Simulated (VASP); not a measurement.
Crystal: Hf2S.

```
Hf S
1.0
     3.43634   -0.02955    0.00480
    -1.74376    2.91111   -0.03245
     0.01667   -0.12048   11.77420
Hf S
4 2
Cartesian
  1.6720 0.9364 10.7777
  -0.1071 1.8602 4.6144
  1.6275 0.8587 7.0002
  0.1436 1.8663 1.2007
  0.0825 0.1307 8.8033
  -0.0102 0.0999 2.8531
```

Base run:

```yaml
Program: VASP 6.6.1
Functional: PBEsol
Potentials_or_basis: VASP PAW PBE potentials, release 64 (Hf_pv, S)
Cutoff: 520 eV
k_mesh: 6 × 6 × 2
Occupations: gaussian, width 0.1 eV
Spin: no spin polarisation
```

Its results: band gap on the k mesh zero (bands 26 and 27 overlap by 0.65 eV); pressure -2.4 GPa; largest force 2.538 eV/Å.

After a change of settings the same cell gave: band gap on the k mesh zero (bands 26 and 27 overlap by 0.51 eV); pressure -0.3 GPa; largest force 3.189 eV/Å. Which change was it?
A. k mesh from 6 × 6 × 2 to 4 × 4 × 1; further incar settings from ALGO = Normal; EDIFF = 1e-06; NBANDS = 35 to ALGO = Normal; EDIFF = 1e-07; NBANDS = 35
B. k mesh from 6 × 6 × 2 to 2 × 2 × 1
C. k mesh from 6 × 6 × 2 to 10 × 10 × 4; further incar settings from ALGO = Normal; EDIFF = 1e-06; NBANDS = 35 to ALGO = Normal; EDIFF = 1e-07; NBANDS = 35
D. k mesh from 6 × 6 × 2 to 8 × 8 × 2

B.

Caveats: some runs use coarse meshes; the PAW data sets were made with another functional, which shifts forces and pressure a little; spin-orbit coupling is left out, which moves the levels of the heavy elements.

Time and hardware: 6 timed runs behind this (PBEsol single point; inputs of 6 atoms) took 14 s to 11 min of wall time each (median 79 s), on one MPI rank of AMD EPYC 9R45 (Zen 5). Launch command of the longest: `mpirun -np 1 vasp_std > vasp.out`. The hosts were shared with other jobs, which can slow a run.
